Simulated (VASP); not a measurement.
# BP (F-43m) in VASP: a series of runs, part 2 of 2

VASP 6.6.1. The steps go on from the part before.

## (3) Single point, PBE0

Input file POSCAR:

```
BP
1.0
    0.0000000000      2.2690000000      2.2690000000
    2.2690000000      0.0000000000      2.2690000000
    2.2690000000      2.2690000000      0.0000000000
B P
1 1
Direct
    0.0000000000      0.0000000000      0.0000000000
    0.7500000000      0.7500000000      0.7500000000
```

Input file INCAR.step1:

```
ALGO     = Normal         # electronic algorithm
EDIFF    = 1E-5           # SCF threshold, eV
ENCUT    = 420            # plane-wave cutoff, eV
GGA      = PE             # functional
GGA_COMPAT= F            
ISIF     = 2              # what is computed and relaxed
ISMEAR   = 0              # smearing method
LASPH    = T              # aspherical terms in the spheres
LREAL    = F              # projectors in reciprocal space
LWAVE    = T              # write WAVECAR
NBANDS   = 11             # bands
NELM     = 120            # most SCF steps
PREC     = Accurate       # precision mode
SIGMA    = 0.01           # smearing width, eV
```

Input file INCAR.step2:

```
AEXX     = 0.25           # exact-exchange fraction
ALGO     = Normal         # electronic algorithm
EDIFF    = 1E-6           # SCF threshold, eV
ENCUT    = 420            # plane-wave cutoff, eV
GGA      = PE             # functional
GGA_COMPAT= F            
ISIF     = 2              # what is computed and relaxed
ISMEAR   = 0              # smearing method
ISTART   = 1            
LASPH    = T              # aspherical terms in the spheres
LCHARG   = T              # write CHGCAR
LELF     = T              # ELF
LHFCALC  = T              # exact exchange
LREAL    = F              # projectors in reciprocal space
LVHAR    = T            
LWAVE    = F              # write WAVECAR
NBANDS   = 11             # bands
NELM     = 120            # most SCF steps
PREC     = Accurate       # precision mode
PRECFOCK = Normal       
SIGMA    = 0.01           # smearing width, eV
```

Input file KPOINTS:

```
k-points
0
Gamma
  4 4 4
```

Potentials or basis: VASP PAW PBE potentials, release 64 (B, P).

Command:

```sh
> cat potpaw_PBE.64/B/POTCAR potpaw_PBE.64/P/POTCAR > POTCAR
> cp INCAR.step1 INCAR
> mpirun -np 1 vasp_std > vasp.out
> cp INCAR.step2 INCAR
> mpirun -np 1 vasp_std > vasp.out
```

OUTCAR:

```text
AEXX = 0.25
   EDIFF = 1E-6
   ENCUT = 420
   GGA = PE
   ISIF = 2
   ISMEAR = 0
   ISTART = 1
   LASPH = T
   LHFCALC = T
   LREAL = F
   NELM = 120
   PREC = Accurate
   PRECFOCK = Normal

 ion  position               nearest neighbor table
   1  0.000  0.000  0.000-   2 1.97   2 1.97   2 1.97   2 1.97
   2  0.750  0.750  0.750-   1 1.97   1 1.97   1 1.97   1 1.97

  LATTYP: Found a face centered cubic cell.
 ALAT       =     4.5380000000

  Lattice vectors:

 A1 = (   0.0000000000,   2.2690000000,   2.2690000000)
 A2 = (   2.2690000000,   0.0000000000,   2.2690000000)
 A3 = (   2.2690000000,   2.2690000000,   0.0000000000)

Analysis of symmetry for initial positions (statically):
=====================================================================
 Subroutine PRICEL returns:
 Original cell was already a primitive cell.

 Routine SETGRP: Setting up the symmetry group for a
 face centered cubic supercell.

 Subroutine GETGRP returns: Found 24 space group operations
 (whereof 24 operations were pure point group operations)
 out of a pool of 48 trial point group operations.

The static configuration has the point symmetry T_d .

Analysis of symmetry for dynamics (positions and initial velocities):
=====================================================================
 Subroutine PRICEL returns:
 Original cell was already a primitive cell.

 Routine SETGRP: Setting up the symmetry group for a
 face centered cubic supercell.

 Subroutine GETGRP returns: Found 24 space group operations
 (whereof 24 operations were pure point group operations)
 out of a pool of 48 trial point group operations.

The dynamic configuration has the point symmetry T_d .

 Subroutine INISYM returns: Found 24 space group operations
 (whereof 24 operations are pure point group operations),
 and found     1 'primitive' translations

----------------------------------------------------------------------------------------

[... 110 lines left out ...]
   ENCUTFOCK=  -1.0 apply spherical cutoff to Coloumb kernel
   IVDW    =     0    specifies the selected vdW correction
   LEPSILON=     F    determine dielectric tensor
   LRPA    =     F    only Hartree local field effects (RPA)
 non-spin polarized calculation
 Gauss-broadening in eV      SIGMA  =   0.01
  energy-cutoff  :      420.00
  volume of cell :       23.36
 maximum number of plane-waves:       465
 NGX is ok and might be reduce to    24

 number of electron       8.0000000 magnetization

 Free energy of the ion-electron system (eV)
  ---------------------------------------------------
  ext. energy  EPLUGINS =         0.00000000
  ---------------------------------------------------
  free energy    TOTEN  =       -15.66131777 eV

  energy without entropy =      -15.66131777  energy(sigma->0) =      -15.66131777

 E-fermi :   6.6727     XC(G=0):  -8.5942

 val. band max:        6.6086178962   @ k =   0.0000   0.0000   0.0000
 cond. band min:       9.4861983681   @ k =   0.5000   0.5000   0.0000
 fundamental gap:      2.8775804719
 Fermi energy:         6.6727298705

 k-point     1 :       0.0000    0.0000    0.0000
  band No.  band energies     occupation
      1     -10.4977      2.00000
      2       6.6086      2.00000
      3       6.6086      2.00000
      4       6.6086      2.00000
      5      11.7539      0.00000
      6      11.7539      0.00000
      7      11.7539      0.00000
      8      16.1418      0.00000
      9      20.0230      0.00000
     10      20.8681      0.00000
     11      20.8681      0.00000
[... 85 lines left out ...]
 k-point     8 :      -0.2500    0.5000    0.2500
  band No.  band energies     occupation
      1      -4.8006      2.00000
      2      -2.4013      2.00000
      3       0.4200      2.00000
      4       0.6422      2.00000
      5      13.7551      0.00000
      6      15.1810      0.00000
      7      15.9595      0.00000
      8      16.1542      0.00000
      9      21.9250      0.00000
     10      25.3597      0.00000
     11      25.5132      0.00000

------------------------ aborting loop because EDIFF is reached ----------------------------------------

  FORCE on cell =-STRESS in cart. coord.  units (eV):
  Direction    XX          YY          ZZ          XY          YZ          ZX
  --------------------------------------------------------------------------------------
  -------------------------------------------------------------------------------------
  Total       -0.1857326     -0.1857326     -0.1857326     -0.0000000      0.0000000     -0.0000000
  in kB      -12.7369456    -12.7369456    -12.7369456     -0.0000000      0.0000000     -0.0000000
  external PRESSURE =     -12.7369456 kB  Pullay stress =       0.0000000 kB

 VOLUME and BASIS-vectors are now :
 -----------------------------------------------------------------------------
  energy-cutoff  :      420.00
  volume of cell :       23.36
      direct lattice vectors                 reciprocal lattice vectors
     0.000000000  2.269000000  2.269000000    -0.220361393  0.220361393  0.220361393
     2.269000000  0.000000000  2.269000000     0.220361393 -0.220361393  0.220361393
     2.269000000  2.269000000  0.000000000     0.220361393  0.220361393 -0.220361393

 POSITION                                       TOTAL-FORCE (eV/Angst)
 -----------------------------------------------------------------------------------
      0.00000      0.00000      0.00000         0.000000      0.000000      0.000000
      3.40350      3.40350      3.40350        -0.000000     -0.000000     -0.000000
 -----------------------------------------------------------------------------------
    total drift:                                0.000000      0.000001      0.000001

  FREE ENERGIE OF THE ION-ELECTRON SYSTEM (eV)
  ---------------------------------------------------
  free  energy   TOTEN  =       -15.6613177746 eV

  energy  without entropy=      -15.6613177746  energy(sigma->0) =      -15.66131777
```

OSZICAR.step1:

```text
N       E                     dE             d eps       ncg     rms          rms(c)
DAV:   1     0.557727875264E+01    0.55773E+01   -0.31347E+03   176   0.530E+02
DAV:   2    -0.130407533632E+02   -0.18618E+02   -0.17497E+02   215   0.100E+02
DAV:   3    -0.135025177085E+02   -0.46176E+00   -0.46121E+00   226   0.132E+01
DAV:   4    -0.135042709050E+02   -0.17532E-02   -0.17530E-02   194   0.944E-01
DAV:   5    -0.135042804277E+02   -0.95227E-05   -0.95226E-05   220   0.707E-02    0.725E+00
DAV:   6    -0.128637352796E+02    0.64055E+00   -0.14540E+00   197   0.519E+00    0.387E+00
DAV:   7    -0.127662606959E+02    0.97475E-01   -0.23459E-01   222   0.242E+00    0.136E+00
DAV:   8    -0.127577770236E+02    0.84837E-02   -0.29591E-02   208   0.955E-01    0.212E-01
DAV:   9    -0.127581393349E+02   -0.36231E-03   -0.70015E-04   197   0.175E-01    0.156E-01
DAV:  10    -0.127583868563E+02   -0.24752E-03   -0.28633E-04   202   0.107E-01    0.295E-02
DAV:  11    -0.127584013522E+02   -0.14496E-04   -0.19382E-05   217   0.266E-02    0.408E-02
DAV:  12    -0.127584028157E+02   -0.14634E-05   -0.67270E-06   134   0.131E-02
   1 F= -.12758403E+02 E0= -.12758403E+02  d E =-.525059E-17
```

It took 42 s on 1 thread of AMD EPYC 7R13 (Zen 3), shared host; peak memory 0.1 GiB.

What came out:

```
Free energy            : -15.6613 eV
Pressure               : -1.3 GPa
Band gap on the k mesh : 2.88 eV (least direct gap 5.15 eV)
```

Caveat: the k points lie up to 0.60 Å⁻¹ apart; the PAW data sets were made with another functional, which shifts forces and pressure a little. A k mesh can miss the band edges.
